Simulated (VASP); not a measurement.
# C (C2/m) in VASP: further runs

C is run at these levels: PBEsol+D3(BJ); tasks: single point.

Program: VASP 6.6.1. These are calculated values, not measurements. Logs are shortened: lines on timing, memory, paths and dates and some standing lists are left out, and cuts for length are marked.

## (1) The cell of the first run

It takes space group C2/m (No. 12, monoclinic). The conventional cell has a = 4.258 Å, b = 2.458 Å, c = 3.577 Å, α = 90.00°, β = 113.38°, γ = 90.00°. Within 1.8 Å of C (site symmetry m) lie 3 C at 1.35 to 1.47 Å.

## (2) Single point, PBEsol+D3(BJ) (atoms displaced along several vibrational modes)

The input, INCAR:

```
PREC     = Accurate       # precision mode
ENCUT    = 520            # plane-wave cutoff, eV
EDIFF    = 1E-7           # SCF threshold, eV
ISMEAR   = 0              # smearing method
SIGMA    = 0.05           # smearing width, eV
LREAL    = F              # projectors in reciprocal space
LASPH    = T              # aspherical terms in the spheres
NELM     = 100            # most SCF steps
ALGO     = Normal         # electronic algorithm
ISIF     = 2              # what is computed and relaxed
LWAVE    = F              # write WAVECAR
LCHARG   = F              # write CHGCAR
GGA      = PS             # functional
IVDW     = 12             # dispersion correction
NBANDS   = 11             # bands
```

The input, KPOINTS:

```
Automatic mesh
0
Gamma
  15 15 15
```

The input, POSCAR:

```
C
1.0
    1.2290461105      0.7095901028      3.2829684898
   -1.2290461105      0.7095901028      3.2829684898
    0.0000000000     -1.4191802055      3.2829684898
C
2
Direct
    0.1475427790      0.1475427790      0.1757280650
    0.8524572210      0.8524572210      0.8242719350
```

Potentials or basis: VASP PAW PBE potentials, release 64 (C).

The run is started by

```bash
> cat potpaw_PBE.64/C/POTCAR > POTCAR
> mpirun -np 1 vasp_std > vasp.out
```

OUTCAR:

```text
PREC = Accurate
   ENCUT = 520
   EDIFF = 1E-7
   ISMEAR = 0
   LREAL = F
   LASPH = T
   NELM = 100
   ISIF = 2
   GGA = PS
   IVDW = 12
 IVDW          = 12

 ion  position               nearest neighbor table
   1  0.148  0.148  0.176-   2 1.35   2 1.47   2 1.47
   2  0.852  0.852  0.824-   1 1.35   1 1.47   1 1.47

  LATTYP: Found a trigonal (rhomboedric) cell.
 ALAT       =     3.5765842029
 COS(alpha) =     0.7638274378

  Lattice vectors:

 A1 = (   1.2290461105,   0.7095901028,   3.2829684898)
 A2 = (  -1.2290461105,   0.7095901028,   3.2829684898)
 A3 = (   0.0000000000,  -1.4191802055,   3.2829684898)

Analysis of symmetry for initial positions (statically):
=====================================================================
 Subroutine PRICEL returns:
 Original cell was already a primitive cell.

 Routine SETGRP: Setting up the symmetry group for a
 trigonal (rhombohedral) supercell.

 Subroutine GETGRP returns: Found  4 space group operations
 (whereof  4 operations were pure point group operations)
 out of a pool of 12 trial point group operations.

The static configuration has the point symmetry C_2h.

Analysis of symmetry for dynamics (positions and initial velocities):
=====================================================================
 Subroutine PRICEL returns:
 Original cell was already a primitive cell.

 Routine SETGRP: Setting up the symmetry group for a
 trigonal (rhombohedral) supercell.

 Subroutine GETGRP returns: Found  4 space group operations
 (whereof  4 operations were pure point group operations)
 out of a pool of 12 trial point group operations.

The dynamic configuration has the point symmetry C_2h.

 Subroutine INISYM returns: Found  4 space group operations
 (whereof  4 operations are pure point group operations),
 and found     1 'primitive' translations

----------------------------------------------------------------------------------------

                                     Primitive cell

  volume of cell :      17.1788

  direct lattice vectors                    reciprocal lattice vectors
     1.229046110  0.709590103  3.282968490     0.406819562  0.234877383  0.101534125
    -1.229046110  0.709590103  3.282968490    -0.406819562  0.234877383  0.101534125
     0.000000000 -1.419180206  3.282968490     0.000000000 -0.469754767  0.101534125

  length of vectors
     3.576584203  3.576584203  3.576584203     0.480602455  0.480602455  0.480602455

  position of ions in fractional coordinates (direct lattice)
     0.147542779  0.147542779  0.175728065
     0.852457221  0.852457221  0.824271935

  ion indices of the primitive-cell ions
   primitive index   ion index
                 1           1
                 2           2

----------------------------------------------------------------------------------------

 KPOINTS: Automatic mesh

Automatic generation of k-mesh.
 Grid dimensions read from file:
 generate k-points for:   15   15   15

 Generating k-lattice:

  Cartesian coordinates                     Fractional coordinates (reciprocal lattice)
     0.027121304  0.015658492  0.006768942     0.066666667  0.000000000  0.000000000
    -0.027121304  0.015658492  0.006768942     0.000000000  0.066666667  0.000000000
     0.000000000 -0.031316984  0.006768942     0.000000000  0.000000000  0.066666667

  Length of vectors
     0.032040164  0.032040164  0.032040164

  Shift w.r.t. Gamma in fractional coordinates (k-lattice)
     0.000000000  0.000000000  0.000000000

 Subroutine IBZKPT returns following result:
 ===========================================

 Found    904 irreducible k-points:

 Following reciprocal coordinates:
            Coordinates               Weight
  0.000000  0.000000  0.000000      1.000000
  0.066667  0.000000  0.000000      4.000000
  0.000000  0.000000  0.066667      2.000000
  0.133333 -0.000000  0.000000      4.000000
  0.000000  0.000000  0.133333      2.000000
  0.200000  0.000000 -0.000000      4.000000
[... 16 lines left out ...]
  0.066667 -0.000000  0.200000      4.000000
  0.266667  0.066667 -0.000000      4.000000
 [... further k-points ...]
   k-points           NKPTS =    904   k-points in BZ     NKDIM =    904   number of bands    NBANDS=     11
   number of dos      NEDOS =    301   number of ions     NIONS =      2
   total plane-waves  NPLWV =  21952
   dimension x,y,z NGX =    28 NGY =   28 NGZ =   28
   dimension x,y,z NGXF=    56 NGYF=   56 NGZF=   56
   ions per type =               2
   NGX,Y,Z   is equivalent  to a cutoff of  13.01, 13.01, 13.01 a.u.
   NGXF,Y,Z  is equivalent  to a cutoff of  26.03, 26.03, 26.03 a.u.
 SYSTEM =  unknown system
   PREC   = accura    normal or accurate (medium, high low for compatibility)
   ISTART =      0    job   : 0-new  1-cont  2-samecut
   ICHARG =      2    charge: 1-file 2-atom 10-const
   ISPIN  =      1    spin polarized calculation?
   LNONCOLLINEAR =      F non collinear calculations
   LSORBIT =      F    spin-orbit coupling
   LASPH  =      T    aspherical Exc in radial PAW
   ENCUT  =  520.0 eV  38.22 Ry    6.18 a.u.   6.65  6.65  6.65*2*pi/ulx,y,z
   NELM   =    100;   NELMIN=  2; NELMDL= -5     # of ELM steps
   EDIFF  = 0.1E-06   stopping-criterion for ELM
   LREAL  =      F    real-space projection
   EDIFFG = 0.1E-05   stopping-criterion for IOM
   NSW    =      0    number of steps for IOM
   IBRION =     -1    ionic relax: 0-MD 1-quasi-New 2-CG
   NFREE  =      0    steps in history (QN), initial steepest desc. (CG)
   ISIF   =      2    stress and relaxation
   ISYM   =      2    0-nonsym 1-usesym 2-fastsym
   POTIM  = 0.5000    time-step for ionic-motion
   TEBEG  =    0.0;   TEEND  =   0.0 temperature during run
   PSTRESS=    0.0 pullay stress
   NELECT =       8.0000    total number of electrons
   NUPDOWN=      -1.0000    fix difference up-down
   EMIN   =  10.00;   EMAX   =-10.00  energy-range for DOS
   EFERMI =   0.00;   METHOD = LEGACY
   ISMEAR =     0;   SIGMA  =   0.05  broadening in eV -4-tet -1-fermi 0-gaus
   EFERMI_NEDOS =   21; number of points for ismear=-14 and -15
   IALGO  =     38    algorithm
   IMIX   =      4    mixing-type and parameters
     AMIX     =   0.40;   BMIX     =  1.00
     AMIX_MAG =   1.60;   BMIX_MAG =  1.00
  volume/ion in A,a.u.               =       8.59        57.96
  Fermi-wavevector in a.u.,A,eV,Ry     =   1.268938  2.397944 21.908137  1.610203
  Thomas-Fermi vector in A             =   2.402006
   LORBIT       =      0    0 simple, 1 ext, 2 COOP (PROOUT), +10 PAW based schemes
   GGA     = PS    functional components
   LHFCALC =     F    Hartree Fock is set to
   AEXX    =    0.0000 exact exchange contribution
   IVDW    =    12    specifies the selected vdW correction
   LEPSILON=     F    determine dielectric tensor
   LRPA    =     F    only Hartree local field effects (RPA)
 non-spin polarized calculation
 Gauss-broadening in eV      SIGMA  =   0.05
  energy-cutoff  :      520.00
  volume of cell :       17.18
 maximum number of plane-waves:       476
   NGX = 13   NGY = 13   NGZ = 13

 number of electron       8.0000000 magnetization

 Free energy of the ion-electron system (eV)
  ---------------------------------------------------
  ext. energy  EPLUGINS =         0.00000000
  ---------------------------------------------------
  free energy    TOTEN  =       -18.80857665 eV

  energy without entropy =      -18.80853716  energy(sigma->0) =      -18.80855691

 E-fermi :   4.7358     XC(G=0): -10.7591

 val. band max:        4.6959782031   @ k =   0.3333   0.0667  -0.2667
 cond. band min:       4.7517385941   @ k =  -0.3333   0.3333   0.0000
 fundamental gap:      0.0557603910
 Fermi energy:         4.7358406981

 k-point     1 :       0.0000    0.0000    0.0000
  band No.  band energies     occupation
      1     -14.7978      2.00000
      2      -1.5133      2.00000
      3       1.0846      2.00000
      4       3.4023      2.00000
      5       8.2126      0.00000
      6      11.7039      0.00000
      7      14.6114      0.00000
      8      16.9355      0.00000
      9      17.8131      0.00000
     10      27.3438      0.00000
     11      30.9140      0.00000

 k-point     2 :       0.0667    0.0000    0.0000
  band No.  band energies     occupation
      1     -14.6885      2.00000
      2      -1.4143      2.00000
      3       0.8458      2.00000
      4       2.9584      2.00000
      5       8.3333      0.00000
      6      11.8694      0.00000
      7      15.0096      0.00000
      8      16.6271      0.00000
      9      17.9525      0.00000
     10      27.6564      0.00000
     11      29.7518      0.00000

 k-point     3 :       0.0000    0.0000    0.0667
  band No.  band energies     occupation
      1     -14.6901      2.00000
      2      -1.4113      2.00000
      3       0.7323      2.00000
      4       3.0823      2.00000
      5       8.3425      0.00000
      6      12.2393      0.00000
      7      14.4792      0.00000
      8      16.5807      0.00000
      9      18.0577      0.00000
     10      27.6541      0.00000
     11      30.6341      0.00000

 k-point     4 :       0.1333   -0.0000    0.0000
  band No.  band energies     occupation
      1     -14.3617      2.00000
      2      -1.1284      2.00000
      3       0.1576      2.00000
      4       1.8950      2.00000
      5       8.6785      0.00000
      6      12.1842      0.00000
      7      15.6272      0.00000
      8      16.2448      0.00000
      9      18.4301      0.00000
     10      27.6237      0.00000
     11      28.4778      0.00000
[... 239 lines left out ...]
 k-point    22 :      -0.2000   -0.0000   -0.0667
  band No.  band energies     occupation
      1     -14.0192      2.00000
      2      -0.9797      2.00000
      3      -0.3070      2.00000
      4       0.8758      2.00000
      5       9.1886      0.00000
      6      12.2178      0.00000
      7      15.1637      0.00000
      8      17.2930      0.00000
      9      18.8005      0.00000
     10      25.7513      0.00000
     11      29.0276      0.00000

 k-point    23 :       0.0667   -0.0000    0.2000
  band No.  band energies     occupation
      1     -14.0311      2.00000
      2      -1.1816      2.00000
      3      -0.7140      2.00000
      4       1.5757      2.00000
      5       9.2563      0.00000
      6      14.0188      0.00000
      7      14.3875      0.00000
      8      15.1866      0.00000
      9      19.2938      0.00000
     10      26.3138      0.00000
     11      29.0181      0.00000

 k-point    24 :       0.2667    0.0667   -0.0000
  band No.  band energies     occupation
      1     -13.3780      2.00000
      2      -2.0833      2.00000
      3      -0.2592      2.00000
      4       0.1394      2.00000
      5       9.5280      0.00000
      6      13.0642      0.00000
      7      14.0979      0.00000
      8      17.6353      0.00000
      9      20.1781      0.00000
     10      24.6533      0.00000
     11      28.0367      0.00000

 [... further k-points ...]

------------------------ aborting loop because EDIFF is reached ----------------------------------------

 Edisp (eV)   -0.22534

 E8    (eV) :    -0.1096

  FORCE on cell =-STRESS in cart. coord.  units (eV):
  Direction    XX          YY          ZZ          XY          YZ          ZX
  --------------------------------------------------------------------------------------
  -------------------------------------------------------------------------------------
  Total      -0.38410     1.53390    -0.72005     0.00000    -0.85664     0.00000
  in kB     -35.82277   143.05869   -67.15499     0.00000   -79.89381     0.00000
  external pressure =       13.36 kB  Pullay stress =        0.00 kB

 VOLUME and BASIS-vectors are now :
 -----------------------------------------------------------------------------
  energy-cutoff  :      520.00
  volume of cell :       17.18
      direct lattice vectors                 reciprocal lattice vectors
     1.229046110  0.709590103  3.282968490     0.406819562  0.234877383  0.101534125
    -1.229046110  0.709590103  3.282968490    -0.406819562  0.234877383  0.101534125
     0.000000000 -1.419180206  3.282968490     0.000000000 -0.469754767  0.101534125

 POSITION                                       TOTAL-FORCE (eV/Angst)
 -----------------------------------------------------------------------------------
      0.00000     -0.04000      1.54567         0.000000      4.518062      2.974203
      0.00000      0.04000      8.30324         0.000000     -4.518062     -2.974203
 -----------------------------------------------------------------------------------
    total drift:                                0.000000     -0.000000      0.000000

  FREE ENERGIE OF THE ION-ELECTRON SYSTEM (eV)
  ---------------------------------------------------
  free  energy   TOTEN  =       -19.0339204397 eV

  energy  without entropy=      -19.0338809580  energy(sigma->0) =      -19.03390070
```

Wall time 99 s (1 thread of Intel Xeon 6975P-C (Granite Rapids), shared host); peak memory 0.27 GiB.

What came out:

```
Free energy                : -19.0339 eV
Pressure                   : 1.3 GPa
Largest force              : 5.409 eV/Å
Dispersion energy per atom : -0.113 eV
```

Forces in eV/Å, atoms in the order of the input:
```
C    0.000  4.518  2.974
C    0.000 -4.518 -2.974
```

Stress tensor (GPa, compression positive):
```
-3.58  0.00  0.00
 0.00 14.31 -7.99
 0.00 -7.99 -6.72
```

Caveat: the cell differs from its parent crystal (atoms displaced along several vibrational modes); the stress differs along the axes, from -7 to 14 GPa; the PAW data sets were made with another functional, which shifts forces and pressure a little.

## (3) Single point, PBEsol+D3(BJ) (atoms displaced along several vibrational modes)

The input, INCAR:

```
SYSTEM = C
  PREC = Accurate
  ENCUT = 520
  EDIFF = 1E-6
  ISMEAR = 0
  SIGMA = 0.05
  LREAL = .False.
  LASPH = .True.
  NELM = 60
  ALGO = Normal
  ISIF = 2
  LWAVE = .False.
  LCHARG = .False.
  GGA = PS
  IVDW = 12
  NBANDS = 11
```

The input, KPOINTS:

```
Automatic mesh
0
Gamma
  15 15 15
  0 0 0
```

The input, POSCAR:

```
C
1.0
    1.2290461105      0.7095901028      3.2829684898
   -1.2290461105      0.7095901028      3.2829684898
    0.0000000000     -1.4191802055      3.2829684898
C
2
Direct
    0.1668342627      0.1668342627      0.1950195488
    0.8331657373      0.8331657373      0.8049804512
```

Potentials or basis: VASP PAW PBE potentials, release 64 (C).

The run is started by

```bash
> cat potpaw_PBE.64/C/POTCAR > POTCAR
> mpirun -np 1 vasp_std > vasp.out
```

Run time: 91 s. Hardware: 1 thread of Intel Xeon 6975P-C (Granite Rapids), shared host; peak memory 0.27 GiB.

The run converged. Its results:

```
Free energy                : -19.0332 eV
Pressure                   : 1.6 GPa
Largest force              : 5.427 eV/Å
Dispersion energy per atom : -0.113 eV
```

Forces on the atoms (eV/Å):
```
C    0.000  4.510 -3.019
C    0.000 -4.510  3.019
```

Stress tensor (GPa, compression positive):
```
-3.91  0.00  0.00
 0.00 13.83  8.00
 0.00  8.00 -5.21
```

Caveat: the cell differs from its parent crystal (atoms displaced along several vibrational modes); the stress differs along the axes, from -5 to 14 GPa; the PAW data sets were made with another functional, which shifts forces and pressure a little.
